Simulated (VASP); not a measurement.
Set up this calculation in VASP 6.6.1, as the native input.

* Task: single point
* Functional: PBE
* Potentials or basis: VASP PAW PBE potentials, release 64 (K_sv, Br)
* Cutoff: 520 eV
* k mesh: 4 × 4 × 4
* Occupations: gaussian, width 0.01 eV
* Spin: no spin polarisation
* Dipole correction: no
* Further INCAR settings: ALGO = Normal; EDIFF = 1e-07; NBANDS = 15

The structure of KBr lies in POSCAR:

```
KBr
1.0
    0.0000000000      3.3024865979      3.3024865979
    3.3024865979      0.0000000000      3.3024865979
    3.3024865979      3.3024865979      0.0000000000
K Br
1 1
Direct
    0.0000000000      0.0000000000      0.0000000000
    0.5000000000      0.5000000000      0.5000000000
```

These files were run (other wordings do the same):

INCAR

```
  PREC = Accurate
  ENCUT = 520
  EDIFF = 1E-7
  ISMEAR = 0
  SIGMA = 0.01
  LREAL = False
  LASPH = True
  NELM = 100
  ALGO = Normal
  ISIF = 2
  LWAVE = False
  LCHARG = True
  GGA = PE
  LELF = True
  LVHAR = True
  NBANDS = 15
```

KPOINTS

```
regular mesh
0
Gamma
  4 4 4
```

Potentials or basis: VASP PAW PBE potentials, release 64 (K_sv, Br).

Command:

```bash
$ cat potpaw_PBE.64/K_sv/POTCAR potpaw_PBE.64/Br/POTCAR > POTCAR
$ mpirun -np 1 vasp_std > vasp.out
```

It gave:

- Pressure: 0.7 GPa
- Band gap on the k mesh: 4.43 eV

Wall time 14 s on 1 thread of Intel(R) Xeon(R) Platinum 8488C (Sapphire Rapids) (shared host), peak memory 0.2 GiB.
